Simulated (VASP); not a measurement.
Input of a VASP 6.6.1 run:

INCAR

```
SYSTEM = YbCrO2
  PREC = Accurate
  ENCUT = 600
  EDIFF = 1E-6
  ISMEAR = -1
  SIGMA = 0.1
  LREAL = .FALSE.
  LASPH = .TRUE.
  NELM = 200
  ALGO = Normal
  ISIF = 2
  LWAVE = .FALSE.
  LCHARG = .FALSE.
  GGA = PE
  NBANDS = 33
  GGA_COMPAT = .FALSE.
  LMAXMIX = 6
```

Contents of KPOINTS:

```
Automatic mesh
0
G
  6 6 6
  0 0 0
```

The input POSCAR:

```
YbCrO2
1.0
    1.7577577600      3.0445231800      0.0000000000
   -1.7577577600      3.0445231800      0.0000000000
    0.0000000000     -2.0296814600      5.4685761500
Cr Yb O
1 1 2
Direct
    0.0000000000      0.0000000000      0.0000000000
    0.5000000000      0.5000000000      0.5000000000
    0.1080000000      0.1080000000      0.3240000000
    0.8920000000      0.8920000000      0.6760000000
```

Potentials or basis: VASP PAW PBE potentials, release 64 (Cr_sv, Yb, O).

Launch:

```console
$ cat potpaw_PBE.64/Cr_sv/POTCAR potpaw_PBE.64/Yb/POTCAR potpaw_PBE.64/O/POTCAR > POTCAR
$ mpirun -np 1 vasp_std > vasp.out
```

Problem. What does it give for the largest force?

Solution. 0.778 eV/Å.

Problem. What does it give for the pressure?

Solution. 3.4 GPa.

Problem. Estimate the band gap on the k mesh.

Solution. Zero (bands 25 and 26 overlap by 0.75 eV).

Forces on the atoms (eV/Å):
```
Cr   0.000  0.000  0.000
Yb   0.000  0.000  0.000
O    0.000  0.000 -0.778
O    0.000  0.000  0.778
```

Caveat: the cell stands under pressure; spin-orbit coupling is left out, which moves the levels of the heavy elements; the run has no spin polarisation; semilocal functionals often make such compounds metallic where correlation or magnetic order opens a gap, which also shifts bond lengths. With open d or f shells a metallic result of PBE can be an artefact of self-interaction; +U or a hybrid may open a gap.

The PBE single point behind this (4 atoms in its input) needed 12 min (wall time) on one MPI rank of Intel Xeon Platinum 8375C (Ice Lake). The host was shared with other jobs, which can slow a run.
